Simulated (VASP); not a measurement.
Here is a VASP 6.6.1 calculation.

The input INCAR:

```
ALGO     = Normal         # electronic algorithm
EDIFF    = 1E-7           # SCF threshold, eV
EDIFFG   = -0.04          # ionic threshold
ENCUT    = 600            # plane-wave cutoff, eV
GGA      = PE             # functional
IBRION   = 2              # ionic algorithm
ISIF     = 3              # what is computed and relaxed
ISMEAR   = 0              # smearing method
LASPH    = T              # aspherical terms in the spheres
LCHARG   = F              # write CHGCAR
LREAL    = F              # projectors in reciprocal space
LWAVE    = F              # write WAVECAR
NELM     = 80             # most SCF steps
NSW      = 90             # ionic steps
PREC     = Accurate       # precision mode
SIGMA    = 0.1            # smearing width, eV
```

KPOINTS

```
k-points
0
Gamma
  6 6 4
```

The input POSCAR:

```
AsSe2
1.0
    2.1486386900     -2.9616068600      0.0000000000
    2.1486386900      2.9616068600      0.0000000000
    0.0000000000      0.0000000000      5.9427347200
As Se
1 2
Direct
    0.0000000000      0.0000000000      0.0000000000
    0.0000000000      0.5000000000      0.2645697600
    0.5000000000      0.0000000000      0.7354302400
```

Potentials or basis: VASP PAW PBE potentials, release 64 (As, Se).

Run with:

```bash
$ cat potpaw_PBE.64/As/POTCAR potpaw_PBE.64/Se/POTCAR > POTCAR
$ mpirun -np 1 vasp_std > vasp.out
```

Q: Predict the relaxed volume.

A: 26.42 Å³/atom.

Q: What does it give for the band gap on the k mesh?

A: Zero (an odd number of electrons rules out a gap without spin polarisation).

Q: What does it give for the relaxed cell?

A: a = 3.820 Å, b = 3.820 Å, c = 5.431 Å, α = 90.00°, β = 90.00°, γ = 90.56°.

Q: Predict the space group after relaxing (to 0.1 Å).

A: P-4m2 (No. 115).

Stress tensor (GPa, compression positive):
```
 0.05  0.00  0.00
 0.00 -0.12  0.00
 0.00  0.00  0.05
```

The PBE cell relaxation behind this (3 atoms in its input) took 7.5 min on one MPI rank of Intel Xeon 6975P-C (Granite Rapids). The host was shared, so the time is rough.
